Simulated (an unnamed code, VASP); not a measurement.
# MnSi: VASP beside the unnamed code

Contents of INCAR:

```
PREC = Accurate ; ENCUT = 500
EDIFF = 1E-7 ; ISMEAR = -1
SIGMA = 0.05 ; LREAL = F
LASPH = T ; NELM = 200
ALGO = Normal ; ISIF = 3
LWAVE = F ; LCHARG = F
ISPIN = 2 ; MAGMOM = 1 1 1 1 0 0 0 0
LORBIT = 11 ; LMAXMIX = 4
GGA = PS ; IBRION = 2
NSW = 80 ; EDIFFG = -0.003
GGA_COMPAT = F ; NELMIN = 4
KPAR = 4
```

The input KPOINTS:

```
regular mesh
0
Gamma
  8 8 8
```

File POSCAR:

```
MnSi
1.0
    4.5580000000      0.0000000000      0.0000000000
    0.0000000000      4.5580000000      0.0000000000
    0.0000000000      0.0000000000      4.5580000000
Mn Si
4 4
Direct
    0.1370000000      0.1370000000      0.1370000000
    0.6370000000      0.3630000000      0.8630000000
    0.8630000000      0.6370000000      0.3630000000
    0.3630000000      0.8630000000      0.6370000000
    0.8450000000      0.8450000000      0.8450000000
    1.3450000000     -0.3450000000      0.1550000000
    0.1550000000      1.3450000000     -0.3450000000
   -0.3450000000      0.1550000000      1.3450000000
```

Input for the unnamed code:

```yaml
crystal:
  lattice:
    - [4.558, 0.0, 0.0]
    - [0.0, 4.558, 0.0]
    - [0.0, 0.0, 4.558]
  atoms:
    - { symbol: Mn, position: [0.137, 0.137, 0.137], spin: 1.0 }
    - { symbol: Mn, position: [0.637, 0.363, 0.863], spin: 1.0 }
    - { symbol: Mn, position: [0.863, 0.637, 0.363], spin: 1.0 }
    - { symbol: Mn, position: [0.363, 0.863, 0.637], spin: 1.0 }
    - { symbol: Si, position: [0.845, 0.845, 0.845] }
    - { symbol: Si, position: [1.345, -0.345, 0.155] }
    - { symbol: Si, position: [0.155, 1.345, -0.345] }
    - { symbol: Si, position: [-0.345, 0.155, 1.345] }
magnetization:
  spin_polarized: true
scf:
  occupations: { method: fermi_dirac, width: 0.05 }
output:
  forces: true
  stress: true
  populations: true
hamiltonian:
  xc: pbesol
relax:
  f_tol: 0.003
  cell: { stress_tol: 0.03 }
kpoints:
  mp_grid: { grid: [8, 8, 8] }
```

Alike in both runs: task relaxation of cell and atoms; functional PBEsol; k mesh 8 × 8 × 8; occupations fermi-dirac, width 0.05 eV; collinear spin.

|  | VASP | unnamed code |
| --- | --- | --- |
| version | VASP 6.6.1 | unnamed code |
| potentials or method | VASP PAW PBE potentials, release 64 (Mn_pv, Si) | scalar-relativistic, plane waves, PAW |
| plane-wave cutoff (eV) | 500 | 420 |
| valence electrons in the cell | 68 | 76 |

```tsv
	VASP	unnamed code	unnamed code less VASP
gap on the k mesh at the Fermi level, each at its own relaxed structure (eV)	none	none	-
net moment per atom (μB)	0.45	0.45	0.000
size of the moment on the site where the two differ most (μB)	0.95	0.90	-0.050
relaxed volume (Å³/atom)	11.18	11.17	-0.007
relaxed length of the cell vector where the two differ most in proportion (Å)	4.472	4.471	-0.0010
```

VASP's potentials were made for PBE, not for PBEsol. Site moments also hang on the region over which each program counts them. A gap of «none» marks a metal or a gap that the smearing closes. VASP's potentials hold 68 valence electrons a cell and the unnamed code's 76, so a difference there can come from the potentials and not from the codes.

Cost of the runs:

- unnamed code: 39 s of wall time on 8 threads of an Arm Neoverse V2, started by `dft run input.yaml --threads 8 --pin off --max-ram 16384MiB --backend cpu --events-out ev --progress --plain --runs-dir out`.

Each run was timed once on a host shared with other jobs, which can slow it. The unnamed code's time covers its whole relaxation, of 5 steps. The unnamed code was a development build.
